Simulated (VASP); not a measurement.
Write the native input for VASP 6.6.1 that does the following.

```yaml
Task: relaxation of the atoms
Functional: LDA
Potentials_or_basis: VASP PAW LDA potentials, release 64 (Os)
Cutoff: 520 eV
k_mesh: 15 × 15 × 1
Occupations: fermi-dirac, width 0.1 eV
Spin: no spin polarisation
Dipole_correction: yes
Further_INCAR_settings: ALGO = Normal; EDIFF = 1e-07; IBRION = 2; EDIFFG = -0.01; NSW = 32
```

The structure of Os lies in POSCAR:

```
Os
1.0
    2.7156192245      0.0000000000      0.0000000000
   -1.3578096122      2.3517952354      0.0000000000
    0.0000000000      0.0000000000     24.5824000000
Os
5
Direct
    0.0000000000      0.0000000000      0.3280289655
    0.3333333333      0.6666666667      0.4119187140
    0.0000000000      0.0000000000      0.5000000025
    0.3333333333      0.6666666667      0.5880812825
    0.0000000000      0.0000000000      0.6719710352
```

One way to write it, as run:

INCAR

```
ALGO = Normal
DIPOL = 0.5 0.5 0.500
EDIFF = 1E-7
EDIFFG = -0.01
ENCUT = 520
IBRION = 2
IDIPOL = 3
ISIF = 2
ISMEAR = -1
LASPH = True
LCHARG = False
LDIPOL = True
LREAL = False
LWAVE = False
NELM = 100
NSW = 32
PREC = Accurate
SIGMA = 0.1
```

KPOINTS

```
k-points
0
Gamma
  15 15 1
```

Potentials or basis: VASP PAW LDA potentials, release 64 (Os).

Run with:

```bash
$ cat potpaw_LDA.64/Os/POTCAR > POTCAR
$ mpirun -np 1 vasp_std > vasp.out
```

Results of the run:

```
Energy gained by relaxing    : 0.1 meV/atom
Ionic steps                  : 5
Largest force after relaxing : 0.005 eV/Å
```

Caveat: the highest band is partly filled, so the run has too few bands.

Wall time 13 min on 1 thread of Intel Xeon 8481C, on a shared host, peak memory 0.26 GiB.
